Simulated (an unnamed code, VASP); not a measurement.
**Two plane-wave programs on FeBr4**

```xyz
5
Lattice="0.0000 5.2811 5.2811 5.2811 0.0000 5.2811 5.2811 5.2811 0.0000" Properties=species:S:1:pos:R:3 pbc="T T T"
Fe    2.6406    2.6406    2.6406
Br    3.9578    1.3234    3.9578
Br    1.3234    1.3234    1.3234
Br    1.3234    3.9578    3.9578
Br    3.9578    3.9578    1.3234
```

Alike in both runs: functional PBE; k mesh 6 × 6 × 6; occupations gaussian, width 0.1 eV; collinear spin.

The unnamed code relaxed the structure, and its values are those at the end. VASP's run is a single point on that final structure, the one shown.

```csv
,VASP,unnamed code
version,VASP 6.6.1,unnamed code
potentials or method,"VASP PAW PBE potentials, release 64 (Fe, Br)","scalar-relativistic, plane waves, PAW"
plane-wave cutoff (eV),520,420
valence electrons in the cell,36,44
```

```tsv
	VASP	unnamed code	unnamed code less VASP
gap on the k mesh at the Fermi level (eV)	none	none	-
pressure (GPa)	0.0	0.0	0.00
net moment per atom (μB)	0.80	0.80	0.000
size of the moment on the site where the two differ most (μB)	3.11	3.05	-0.062
```

Site moments also hang on the region over which each program counts them. A gap of «none» marks a metal or a gap that the smearing closes. VASP's potentials hold 36 valence electrons a cell and the unnamed code's 44, so a difference there can come from the potentials and not from the codes.

Cost of the runs:

|  | unnamed code | VASP |
| --- | --- | --- |
| wall time | 122 s | not given |
| run on | 1 thread | 1 core |
| processor | Arm Neoverse V2 | Intel Xeon 6975P-C (Granite Rapids) |
| launch command | `dft run input.yaml --threads 1 --pin off --max-ram 2560MiB --backend cpu --events-out ev --progress --plain --runs-dir out` | `mpirun -np 1 vasp_std > vasp.out` |

Each time is that of a single run on a shared host, so it is rough. The unnamed code's time covers its whole relaxation, of 5 steps. The unnamed code was a development build.
